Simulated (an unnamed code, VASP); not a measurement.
**Two plane-wave programs on Mn**

The input INCAR:

```
  ALGO = Normal
  EDIFF = 1E-6
  EDIFFG = -0.01
  ENCUT = 600
  GGA = PS
  IBRION = 2
  ISIF = 3
  ISMEAR = -1
  LASPH = T
  LCHARG = F
  LREAL = F
  LWAVE = F
  NELM = 60
  NSW = 80
  PREC = Accurate
  SIGMA = 0.1
```

File KPOINTS:

```
k-points
0
Gamma
  6 6 6
```

Contents of POSCAR:

```
Mn
1.0
    4.5467736727      0.0000000000      0.0000000000
    0.0000000000      4.5467736727      0.0000000000
    0.0000000000      0.0000000000      4.5467736727
Mn
8
Direct
    0.0000000000      0.0000000000      0.0000000000
    0.5000000000      0.5000000000      0.5000000000
    0.2500000000      0.0000000000      0.5000000000
    0.7500000000      0.0000000000      0.5000000000
    0.5000000000      0.2500000000      0.0000000000
    0.5000000000      0.7500000000      0.0000000000
    0.0000000000      0.5000000000      0.2500000000
    0.0000000000      0.5000000000      0.7500000000
```

Input for the unnamed code:

```yaml
crystal:
  lattice:
    - [4.5467736727, 0.0, 0.0]
    - [0.0, 4.5467736727, 0.0]
    - [0.0, 0.0, 4.5467736727]
  atoms:
    - { symbol: Mn, position: [0.0, 0.0, 0.0] }
    - { symbol: Mn, position: [0.5, 0.5, 0.5] }
    - { symbol: Mn, position: [0.25, 0.0, 0.5] }
    - { symbol: Mn, position: [0.75, 0.0, 0.5] }
    - { symbol: Mn, position: [0.5, 0.25, 0.0] }
    - { symbol: Mn, position: [0.5, 0.75, 0.0] }
    - { symbol: Mn, position: [0.0, 0.5, 0.25] }
    - { symbol: Mn, position: [0.0, 0.5, 0.75] }
hamiltonian:
  xc: pbesol
  pseudopotentials:
    kind: paw
    paw:
      Mn: "pseudopotentials/Mn.paw"
basis:
  ecutwfc: 420
  fft_grid_basis: typed
kpoints:
  mp_grid: { grid: [6, 6, 6], shift: [0, 0, 0] }
magnetization:
  spin_polarized: false
scf:
  occupations: { method: fermi_dirac, width: 0.1 }
relax:
  max_steps: 60
  f_tol: 0.01
  cell: {}
output:
  write_density: true
  write_potential: true
  elf: true
  volumetric_format: npy
```

Alike in both runs: task relaxation of cell and atoms; functional PBEsol; k mesh 6 × 6 × 6; occupations fermi-dirac, width 0.1 eV; no spin polarisation.

|  | VASP | unnamed code |
| --- | --- | --- |
| version | VASP 6.6.1 | unnamed code |
| potentials or method | VASP PAW PBE potentials, release 64 (Mn_pv) | plane waves (420 eV) with PAW, scalar-relativistic |
| plane-wave cutoff (eV) | 600 | 420 |
| valence electrons in the cell | 104 | 120 |

|  | VASP | unnamed code | unnamed code less VASP |
| --- | --- | --- | --- |
| relaxed volume (Å³/atom) | 10.41 | 10.41 | +0.001 |
| relaxed length of the cell vector where the two differ most in proportion (Å) | 4.367 | 4.367 | +0.0002 |

VASP's potentials were made for PBE, not for PBEsol, and the unnamed code warns of the same on its side. VASP's potentials hold 104 valence electrons a cell and the unnamed code's 120, so a difference there can come from the potentials and not from the codes.

Time and hardware:

|  | unnamed code | VASP |
| --- | --- | --- |
| wall time | 12 s | not given |
| run on | 4 threads | 1 core |
| processor | Arm Neoverse V2 | Intel Xeon 6975P-C (Granite Rapids) |
| launch command | `dft run input.yaml --threads 4 --pin off --max-ram 8192MiB --backend cpu --events-out ev --progress --plain --runs-dir out` | `mpirun -np 1 vasp_std > vasp.out` |

Each time is that of a single run on a host shared with other jobs, which can slow it. The unnamed code's time covers its whole relaxation, of 6 steps. The unnamed code was a development build. These times show the scale of the cost.
